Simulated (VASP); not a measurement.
Runs of VASP 6.6.1 on PbF2. The structure is that of space group Immm (No. 71), or close to it. The cells are those of the table. 

| cell | gap on the mesh (eV) | pressure (GPa) | largest force (eV/Å) |
| --- | --- | --- | --- |
| a = 4.201, b = 4.358 Å, angles 58.8, 57.5, 58.8°, 3 atoms | 4.87 | -0.2 | 0.21 |
| a = 4.203, b = 3.990 Å, angles 61.7, 63.3, 61.7°, 3 atoms | (a) | 0.2 | 0.28 |
| a = 4.201, b = 4.331 Å, angles 59.0, 57.9, 59.0°, 3 atoms | (b) | -0.4 | 0.17 |
| a = 4.202, b = 4.384 Å, angles 58.6, 57.1, 58.6°, 3 atoms | 4.84 | 0.0 | 0.24 |

Alike in all rows: task single point; level r2SCAN; potentials or basis VASP PAW PBE potentials, release 64 (Pb_d, F); no spin polarisation; k mesh 8 × 8 × 8; cutoff (eV) 520; smearing gaussian 0.05 eV.

Problem. Estimate the missing entries.

Solution. (a) 4.82; (b) 4.89.

Caveats: the PAW data sets were made with another functional, which shifts forces and pressure a little; spin-orbit coupling is left out, which moves the levels of the heavy elements.

A k mesh can miss the band edges, and the runs leave out spin-orbit coupling on Pb.

Cost: 4 timed runs behind this (r2SCAN single point; inputs of 3 atoms) needed 2.2 to 2.9 min of wall time each, on one MPI rank of Intel Xeon 6975P-C (Granite Rapids). Launch command: `mpirun -np 1 vasp_std > vasp.out`. The hosts were shared with other jobs.
